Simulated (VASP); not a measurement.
# SiGe3 in VASP: further runs

Aim: see how the results for SiGe3 move with the level of theory and the settings. Levels: PBE, r2SCAN. Tasks: single point.

Program: VASP 6.6.1. These are calculated values, not measurements. Logs are shortened: lines on timing, memory, paths and dates and some standing lists are left out, and cuts for length are marked.

## Step 1: The cell of the first run

Symmetry: Pmm2, No. 25, orthorhombic system. The conventional cell has a = 3.907 Å, b = 3.970 Å, c = 5.594 Å, α = 90.00°, β = 90.00°, γ = 90.00°. Within 3.2 Å of Si (site symmetry mm2) lie 4 Ge at 2.39 to 2.40 Å. Ge (site symmetry mm2) has 2 Si at 2.40 Å and 2 Ge at 2.43 Å within 3.2 Å. Ge (site symmetry mm2) has 4 Ge at 2.43 to 2.44 Å within 3.2 Å. Ge (site symmetry mm2) has 2 Si at 2.39 Å and 2 Ge at 2.44 Å within 3.2 Å.

## Step 2: Single point, PBE (uniaxial x strain -1.6%)

INCAR

```
PREC = Accurate
ENCUT = 520
EDIFF = 1E-6
ISMEAR = -1
SIGMA = 0.02
LREAL = F
LASPH = T
NELM = 80
ALGO = Normal
ISIF = 2
LWAVE = F
LCHARG = T
GGA = PE
LELF = T
LVHAR = T
NBANDS = 31
```

KPOINTS

```
Automatic mesh
0
Gamma
  6 6 6
```

POSCAR

```
SiGe3
1.0
    3.9071831614      0.0000000000      0.0000000000
    0.0000000000      3.9699077031      0.0000000000
    0.0000000000      0.0000000000      5.5939547083
Si Ge
1 3
Direct
    0.0000000000      0.0000000000      0.0009957532
    0.0000000000      0.5000000000      0.2432918587
    0.5000000000      0.5000000000      0.5010427244
    0.5000000000      0.0000000000      0.7546696638
```

Potentials or basis: VASP PAW PBE potentials, release 64 (Si, Ge_d).

Launch:

```bash
cat potpaw_PBE.64/Si/POTCAR potpaw_PBE.64/Ge_d/POTCAR > POTCAR
mpirun -np 1 vasp_std > vasp.out
```

OUTCAR:

```text
PREC = Accurate
   ENCUT = 520
   EDIFF = 1E-6
   ISMEAR = -1
   LREAL = F
   LASPH = T
   NELM = 80
   ISIF = 2
   GGA = PE

 ion  position               nearest neighbor table
   1  0.000  0.000  0.001-   4 2.39   4 2.39   2 2.40   2 2.40
   2  0.000  0.500  0.243-   1 2.40   1 2.40   3 2.43   3 2.43
   3  0.500  0.500  0.501-   2 2.43   2 2.43   4 2.44   4 2.44
   4  0.500  0.000  0.755-   1 2.39   1 2.39   3 2.44   3 2.44

  LATTYP: Found a simple orthorhombic cell.
 ALAT       =     3.9071831614
 B/A-ratio  =     1.0160536476
 C/A-ratio  =     1.4317103850

  Lattice vectors:

 A1 = (   3.9071831614,   0.0000000000,   0.0000000000)
 A2 = (   0.0000000000,   3.9699077031,   0.0000000000)
 A3 = (   0.0000000000,   0.0000000000,   5.5939547083)

Analysis of symmetry for initial positions (statically):
=====================================================================
 Subroutine PRICEL returns:
 Original cell was already a primitive cell.

 Routine SETGRP: Setting up the symmetry group for a
 simple orthorhombic supercell.

 Subroutine GETGRP returns: Found  4 space group operations
 (whereof  4 operations were pure point group operations)
 out of a pool of  8 trial point group operations.

The static configuration has the point symmetry C_2v.

Analysis of symmetry for dynamics (positions and initial velocities):
=====================================================================
 Subroutine PRICEL returns:
 Original cell was already a primitive cell.

 Routine SETGRP: Setting up the symmetry group for a
 simple orthorhombic supercell.

 Subroutine GETGRP returns: Found  4 space group operations
 (whereof  4 operations were pure point group operations)
 out of a pool of  8 trial point group operations.

The dynamic configuration has the point symmetry C_2v.

 Subroutine INISYM returns: Found  4 space group operations
 (whereof  4 operations are pure point group operations),
 and found     1 'primitive' translations

----------------------------------------------------------------------------------------

                                     Primitive cell

  volume of cell :      86.7687

  direct lattice vectors                    reciprocal lattice vectors
     3.907183161  0.000000000  0.000000000     0.255938859  0.000000000  0.000000000
     0.000000000  3.969907703  0.000000000     0.000000000  0.251895025  0.000000000
     0.000000000  0.000000000  5.593954708     0.000000000  0.000000000  0.178764408

  length of vectors
     3.907183161  3.969907703  5.593954708     0.255938859  0.251895025  0.178764408

  position of ions in fractional coordinates (direct lattice)
     0.000000000  0.000000000  0.000995753
     0.000000000  0.500000000  0.243291859
     0.500000000  0.500000000  0.501042724
     0.500000000  0.000000000  0.754669664

  ion indices of the primitive-cell ions
   primitive index   ion index
                 1           1
                 2           2
                 3           3
                 4           4

----------------------------------------------------------------------------------------

 KPOINTS: Automatic mesh

Automatic generation of k-mesh.
 Grid dimensions read from file:
 generate k-points for:    6    6    6

 Generating k-lattice:

  Cartesian coordinates                     Fractional coordinates (reciprocal lattice)
     0.042656476  0.000000000  0.000000000     0.166666667  0.000000000  0.000000000
     0.000000000  0.041982504  0.000000000     0.000000000  0.166666667  0.000000000
     0.000000000  0.000000000  0.029794068     0.000000000  0.000000000  0.166666667

  Length of vectors
     0.042656476  0.041982504  0.029794068

  Shift w.r.t. Gamma in fractional coordinates (k-lattice)
     0.000000000  0.000000000  0.000000000

 Subroutine IBZKPT returns following result:
 ===========================================

 Found     64 irreducible k-points:

 Following reciprocal coordinates:
            Coordinates               Weight
  0.000000  0.000000  0.000000      1.000000
  0.166667  0.000000  0.000000      2.000000
  0.333333  0.000000  0.000000      2.000000
  0.500000  0.000000  0.000000      1.000000
  0.000000  0.166667  0.000000      2.000000
  0.166667  0.166667  0.000000      4.000000
[... 16 lines left out ...]
  0.333333  0.166667  0.166667      8.000000
  0.500000  0.166667  0.166667      4.000000
 [... further k-points ...]
   k-points           NKPTS =     64   k-points in BZ     NKDIM =     64   number of bands    NBANDS=     31
   number of dos      NEDOS =    301   number of ions     NIONS =      4
   total plane-waves  NPLWV =  37800
   dimension x,y,z NGX =    30 NGY =   30 NGZ =   42
   dimension x,y,z NGXF=    60 NGYF=   60 NGZF=   84
   ions per type =               1   3
   NGX,Y,Z   is equivalent  to a cutoff of  12.76, 12.56, 12.48 a.u.
   NGXF,Y,Z  is equivalent  to a cutoff of  25.53, 25.13, 24.96 a.u.
 SYSTEM =  unknown system
   PREC   = accura    normal or accurate (medium, high low for compatibility)
   ISTART =      0    job   : 0-new  1-cont  2-samecut
   ICHARG =      2    charge: 1-file 2-atom 10-const
   ISPIN  =      1    spin polarized calculation?
   LNONCOLLINEAR =      F non collinear calculations
   LSORBIT =      F    spin-orbit coupling
   LASPH  =      T    aspherical Exc in radial PAW
   ENCUT  =  520.0 eV  38.22 Ry    6.18 a.u.   7.26  7.38 10.40*2*pi/ulx,y,z
   NELM   =     80;   NELMIN=  2; NELMDL= -5     # of ELM steps
   EDIFF  = 0.1E-05   stopping-criterion for ELM
   LREAL  =      F    real-space projection
   EDIFFG = 0.1E-04   stopping-criterion for IOM
   NSW    =      0    number of steps for IOM
   IBRION =     -1    ionic relax: 0-MD 1-quasi-New 2-CG
   NFREE  =      0    steps in history (QN), initial steepest desc. (CG)
   ISIF   =      2    stress and relaxation
   ISYM   =      2    0-nonsym 1-usesym 2-fastsym
   POTIM  = 0.5000    time-step for ionic-motion
   TEBEG  =    0.0;   TEEND  =   0.0 temperature during run
   PSTRESS=    0.0 pullay stress
   NELECT =      46.0000    total number of electrons
   NUPDOWN=      -1.0000    fix difference up-down
   EMIN   =  10.00;   EMAX   =-10.00  energy-range for DOS
   EFERMI =   0.00;   METHOD = LEGACY
   ISMEAR =    -1;   SIGMA  =   0.02  broadening in eV -4-tet -1-fermi 0-gaus
   EFERMI_NEDOS =   21; number of points for ismear=-14 and -15
   IALGO  =     38    algorithm
   IMIX   =      4    mixing-type and parameters
     AMIX     =   0.40;   BMIX     =  1.00
     AMIX_MAG =   1.60;   BMIX_MAG =  1.00
  volume/ion in A,a.u.               =      21.69       146.39
  Fermi-wavevector in a.u.,A,eV,Ry     =   1.324971  2.503832 23.885686  1.755548
  Thomas-Fermi vector in A             =   2.454466
   LORBIT       =      0    0 simple, 1 ext, 2 COOP (PROOUT), +10 PAW based schemes
   GGA     = PE    functional components
   LHFCALC =     F    Hartree Fock is set to
   AEXX    =    0.0000 exact exchange contribution
   IVDW    =     0    specifies the selected vdW correction
   LEPSILON=     F    determine dielectric tensor
   LRPA    =     F    only Hartree local field effects (RPA)
 non-spin polarized calculation
  energy-cutoff  :      520.00
  volume of cell :       86.77
 maximum number of plane-waves:      2357
 NGX is ok and might be reduce to    30
   NGX = 15   NGY = 15   NGZ = 21

 number of electron      46.0000029 magnetization

 Free energy of the ion-electron system (eV)
  ---------------------------------------------------
  ext. energy  EPLUGINS =         0.00000000
  ---------------------------------------------------
  free energy    TOTEN  =       -18.83023865 eV

  energy without entropy =      -18.83020625  energy(sigma->0) =      -18.83022245

 E-fermi :   5.4871     XC(G=0):  -9.8705

 val. band max:        5.4062532147   @ k =   0.0000   0.0000   0.0000
 cond. band min:       5.5679040772   @ k =   0.5000   0.0000   0.5000
 fundamental gap:      0.1616508625
 Fermi energy:         5.4870917671

 k-point     1 :       0.0000    0.0000    0.0000
  band No.  band energies     occupation
      1     -19.4036      2.00000
      2     -19.3938      2.00000
      3     -19.3480      2.00000
      4     -19.3332      2.00000
      5     -19.2979      2.00000
      6     -19.2122      2.00000
[... 23 lines left out ...]
     30      12.1397      0.00000
     31      14.1435      0.00000

 k-point     2 :       0.1667    0.0000    0.0000
  band No.  band energies     occupation
      1     -19.4062      2.00000
      2     -19.3952      2.00000
      3     -19.3473      2.00000
      4     -19.3192      2.00000
      5     -19.2978      2.00000
      6     -19.2093      2.00000
[... 23 lines left out ...]
     30      12.8393      0.00000
     31      13.2185      0.00000

 k-point     3 :       0.3333    0.0000    0.0000
  band No.  band energies     occupation
      1     -19.3989      2.00000
      2     -19.3979      2.00000
      3     -19.3541      2.00000
      4     -19.3012      2.00000
      5     -19.2978      2.00000
      6     -19.2108      2.00000
[... 23 lines left out ...]
     30      11.5634      0.00000
     31      11.9279      0.00000

 k-point     4 :       0.5000    0.0000    0.0000
  band No.  band energies     occupation
      1     -19.3992      2.00000
      2     -19.3838      2.00000
      3     -19.3674      2.00000
      4     -19.2978      2.00000
      5     -19.2975      2.00000
      6     -19.2116      2.00000
[... 635 lines left out ...]
     30      10.6522      0.00000
     31      12.3937      0.00000

 k-point    23 :       0.3333    0.1667    0.1667
  band No.  band energies     occupation
      1     -19.4080      2.00000
      2     -19.3932      2.00000
      3     -19.3527      2.00000
      4     -19.2987      2.00000
      5     -19.2848      2.00000
      6     -19.2160      2.00000
[... 23 lines left out ...]
     30      11.4604      0.00000
     31      11.8155      0.00000

 k-point    24 :       0.5000    0.1667    0.1667
  band No.  band energies     occupation
      1     -19.4072      2.00000
      2     -19.3776      2.00000
      3     -19.3687      2.00000
      4     -19.2990      2.00000
      5     -19.2793      2.00000
      6     -19.2188      2.00000
[... 23 lines left out ...]
     30      11.4288      0.00000
     31      11.4691      0.00000

 [... further k-points ...]

------------------------ aborting loop because EDIFF is reached ----------------------------------------

  FORCE on cell =-STRESS in cart. coord.  units (eV):
  Direction    XX          YY          ZZ          XY          YZ          ZX
  --------------------------------------------------------------------------------------
  -------------------------------------------------------------------------------------
  Total        2.8370345      1.6165049      1.8445054      0.0000000      0.0000000      0.0000000
  in kB       52.3856191     29.8486357     34.0586457      0.0000000      0.0000000      0.0000000
  external PRESSURE =      38.7643002 kB  Pullay stress =       0.0000000 kB

 VOLUME and BASIS-vectors are now :
 -----------------------------------------------------------------------------
  energy-cutoff  :      520.00
  volume of cell :       86.77
      direct lattice vectors                 reciprocal lattice vectors
     3.907183161  0.000000000  0.000000000     0.255938859  0.000000000  0.000000000
     0.000000000  3.969907703  0.000000000     0.000000000  0.251895025  0.000000000
     0.000000000  0.000000000  5.593954708     0.000000000  0.000000000  0.178764408

 POSITION                                       TOTAL-FORCE (eV/Angst)
 -----------------------------------------------------------------------------------
      0.00000      0.00000      0.00557         0.000000      0.000000      0.006887
      0.00000      1.98495      1.36096         0.000000      0.000000     -0.083518
      1.95359      1.98495      2.80281         0.000000      0.000000      0.015988
      1.95359      0.00000      4.22159         0.000000      0.000000      0.060643
 -----------------------------------------------------------------------------------
    total drift:                                0.000000      0.000000      0.000335

  FREE ENERGIE OF THE ION-ELECTRON SYSTEM (eV)
  ---------------------------------------------------
  free  energy   TOTEN  =       -18.8302386498 eV

  energy  without entropy=      -18.8302062538  energy(sigma->0) =      -18.83022245
```

It took 3.2 min on 1 thread of Intel Xeon 8259CL, shared host; peak memory 0.27 GiB.

Results:

| Property | Result |
| --- | --- |
| Free energy | -18.8302 eV |
| Pressure | 3.9 GPa |
| Largest force | 0.084 eV/Å |
| Band gap on the k mesh | 0.16 eV (least direct gap 0.53 eV) |

Forces in eV/Å, atoms in the order of the input:
```
Si   0.000  0.000  0.007
Ge   0.000  0.000 -0.084
Ge   0.000  0.000  0.016
Ge   0.000  0.000  0.061
```

Stress tensor (GPa, compression positive):
```
5.24 0.00 0.00
0.00 2.98 0.00
0.00 0.00 3.41
```

Levels at points of the mesh, in eV from the valence-band top:
| k point | band 21 | band 22 | band 23 | band 24 | band 25 | band 26 |
| --- | --- | --- | --- | --- | --- | --- |
| (0.00, 0.00, 0.00) | -0.17 | -0.14 | 0.00 | 0.53 | 0.70 | 0.99 |
| (0.50, 0.00, 0.00) | -3.94 | -1.78 | -1.48 | 1.82 | 2.14 | 4.53 |
| (0.00, 0.50, 0.00) | -3.97 | -1.65 | -1.34 | 2.02 | 2.36 | 4.62 |
| (0.50, 0.50, 0.00) | -3.17 | -3.17 | -3.10 | 0.38 | 0.56 | 0.56 |
| (0.00, 0.00, 0.50) | -2.16 | -2.07 | -1.87 | 0.75 | 1.15 | 2.79 |
| (0.50, 0.00, 0.50) | -1.53 | -1.49 | -1.34 | 0.16 | 0.62 | 3.30 |
| (0.00, 0.50, 0.50) | -1.50 | -1.45 | -1.20 | 0.32 | 0.80 | 3.30 |
| (0.50, 0.50, 0.50) | -4.04 | -4.02 | -4.02 | 4.17 | 4.21 | 4.37 |

Caveat: the cell differs from its parent crystal (uniaxial x strain -1.6%); the cell stands under pressure. A k mesh can miss the band edges.

## Step 3: Single point, r2SCAN (strain +5.0%)

POSCAR

```
SiGe3
1.0
    4.1703880421      0.0000000000      0.0000000000
    0.0000000000      4.1703880421      0.0000000000
    0.0000000000      0.0000000000      5.8764494210
Si Ge
1 3
Direct
    0.0000000000      0.0000000000      0.0000000000
    0.0000000000      0.5000000000      0.2442925745
    0.5000000000      0.5000000000      0.5000000000
    0.5000000000      0.0000000000      0.7557074255
```

INCAR.step1

```
SYSTEM = SiGe3
ALGO = Normal
EDIFF = 1E-4
ENCUT = 520
GGA = PE
ISMEAR = -1
LASPH = .TRUE.
LCHARG = .FALSE.
LREAL = .FALSE.
LWAVE = .TRUE.
NBANDS = 31
NELM = 60
PREC = Accurate
SIGMA = 0.02
```

INCAR.step2

```
SYSTEM = SiGe3
ALGO = Normal
EDIFF = 1E-7
ENCUT = 520
ISIF = 2
ISMEAR = -1
ISTART = 1
LASPH = .TRUE.
LCHARG = .TRUE.
LELF = .TRUE.
LMIXTAU = .TRUE.
LREAL = .FALSE.
LVHAR = .TRUE.
LWAVE = .FALSE.
METAGGA = R2SCAN
NBANDS = 31
NELM = 60
PREC = Accurate
SIGMA = 0.02
```

KPOINTS

```
k-points
0
G
  6 6 6
  0 0 0
```

Potentials or basis: VASP PAW PBE potentials, release 64 (Si, Ge_d).

Launch:

```bash
cat potpaw_PBE.64/Si/POTCAR potpaw_PBE.64/Ge_d/POTCAR > POTCAR
cp INCAR.step1 INCAR
mpirun -np 1 vasp_std > vasp.out
cp INCAR.step2 INCAR
mpirun -np 1 vasp_std > vasp.out
```

Run time: 10 min. Hardware: 1 thread of Intel Xeon 8259CL, shared host; peak memory 0.28 GiB.

Results (log left out):

```
Free energy            : -49.9224 eV
Pressure               : -8.1 GPa
Band gap on the k mesh : zero (filled and empty bands touch)
```

Levels at points of the mesh, in eV from the Fermi level:
```
           k point  band 20  band 21  band 22  band 23  band 24  band 25  band 26  band 27
(0.00, 0.00, 0.00)    -2.74    -0.23    -0.02    -0.01    -0.01     1.03     1.18     2.63
(0.50, 0.00, 0.00)    -3.40    -3.31    -1.50    -1.19     1.93     2.13     4.63     4.75
(0.50, 0.50, 0.00)    -2.78    -2.70    -2.70    -2.62     0.88     1.07     1.07     1.52
(0.00, 0.00, 0.50)    -1.94    -1.94    -1.65    -1.65     1.12     1.48     2.77     2.82
(0.50, 0.00, 0.50)    -1.43    -1.25    -1.21    -1.09     0.08     0.50     3.62     3.75
(0.50, 0.50, 0.50)    -3.42    -3.41    -3.39    -3.39     4.12     4.12     4.23     4.56
```

Caveat: the cell differs from its parent crystal (strain +5.0%); the cell stands under tension; semilocal functionals underestimate gaps, so a narrow gap can read as zero; the PAW data sets were made with another functional, which shifts forces and pressure a little.

## Step 4: Single point, r2SCAN (uniaxial x strain -1.6%)

POSCAR

```
SiGe3
1.0
    3.9071831614      0.0000000000      0.0000000000
    0.0000000000      3.9699077031      0.0000000000
    0.0000000000      0.0000000000      5.5939547083
Si Ge
1 3
Direct
    0.0000000000      0.0000000000      0.0009957532
    0.0000000000      0.5000000000      0.2432918587
    0.5000000000      0.5000000000      0.5010427244
    0.5000000000      0.0000000000      0.7546696638
```

INCAR.step1

```
PREC = Accurate
ENCUT = 520
ISMEAR = 0
SIGMA = 0.01
LREAL = False
LASPH = True
NELM = 80
NBANDS = 31
GGA = PE
ALGO = Normal
EDIFF = 1E-4
LWAVE = True
LCHARG = False
```

INCAR.step2

```
PREC = Accurate
ENCUT = 520
EDIFF = 1E-6
ISMEAR = 0
SIGMA = 0.01
LREAL = False
LASPH = True
NELM = 80
ALGO = Normal
ISIF = 2
LWAVE = False
LCHARG = False
METAGGA = R2SCAN
LMIXTAU = True
NBANDS = 31
ISTART = 1
```

KPOINTS

```
regular mesh
0
Gamma
  6 6 6
```

Launch:

```bash
cat potpaw_PBE.64/Si/POTCAR potpaw_PBE.64/Ge_d/POTCAR > POTCAR
cp INCAR.step1 INCAR
mpirun -np 1 vasp_std > vasp.out
cp INCAR.step2 INCAR
mpirun -np 1 vasp_std > vasp.out
```

Wall time 14 min (1 thread of Intel Xeon 8259CL, shared host); peak memory 0.29 GiB.

The run converged. Its results:

```yaml
Free_energy: -50.3171 eV
Pressure: 1.3 GPa
Largest_force: 0.012 eV/Å
Band_gap_on_the_k_mesh: 0.42 eV (least direct gap 0.74 eV)
```

Forces in eV/Å, atoms in the order of the input:
```
Si   0.000  0.000 -0.003
Ge   0.000  0.000 -0.011
Ge   0.000  0.000  0.003
Ge   0.000  0.000  0.012
```

Stress tensor (GPa, compression positive):
```
2.77 0.00 0.00
0.00 0.40 0.00
0.00 0.00 0.82
```

Levels at points of the mesh, in eV from the valence-band top:
```
           k point  band 21  band 22  band 23  band 24  band 25  band 26
(0.00, 0.00, 0.00)    -0.17    -0.15     0.00     0.74     0.96     1.37
(0.50, 0.00, 0.00)    -4.09    -1.87    -1.56     2.08     2.40     4.85
(0.00, 0.50, 0.00)    -4.12    -1.73    -1.41     2.30     2.65     4.93
(0.50, 0.50, 0.00)    -3.33    -3.33    -3.26     0.57     0.77     0.78
(0.00, 0.00, 0.50)    -2.27    -2.17    -1.97     0.95     1.36     3.11
(0.50, 0.00, 0.50)    -1.61    -1.57    -1.42     0.42     0.91     3.54
(0.00, 0.50, 0.50)    -1.58    -1.53    -1.28     0.58     1.11     3.54
(0.50, 0.50, 0.50)    -4.20    -4.19    -4.19     4.52     4.57     4.69
```

Caveat: the cell differs from its parent crystal (uniaxial x strain -1.6%); the PAW data sets were made with another functional, which shifts forces and pressure a little. A k mesh can miss the band edges.

## Step 5: Summary

```tsv
level	cell	smearing	gap on the mesh (eV)	pressure (GPa)	largest force (eV/Å)
PBE	a = 3.907, b = 3.970, c = 5.594 Å, 4 atoms	fermi-dirac 0.02 eV	0.16	3.9	0.08
r2SCAN	a = 4.170, b = 4.170, c = 5.876 Å, 4 atoms	fermi-dirac 0.02 eV	none	-8.1	-
r2SCAN	a = 3.907, b = 3.970, c = 5.594 Å, 4 atoms	gaussian 0.01 eV	0.42	1.3	0.01
```

Alike in all rows: task single point; potentials or basis VASP PAW PBE potentials, release 64 (Si, Ge_d); no spin polarisation; k mesh 6 × 6 × 6; cutoff (eV) 520.

Caveats: the PAW data sets were made with another functional, which shifts forces and pressure a little (at least some runs); the cell stands under pressure (at least some runs); the cell stands under tension (at least some runs); semilocal functionals underestimate gaps, so a narrow gap can read as zero (at least some runs).

Total energies depend on the potentials used, so only differences within one code and one set of settings carry meaning.
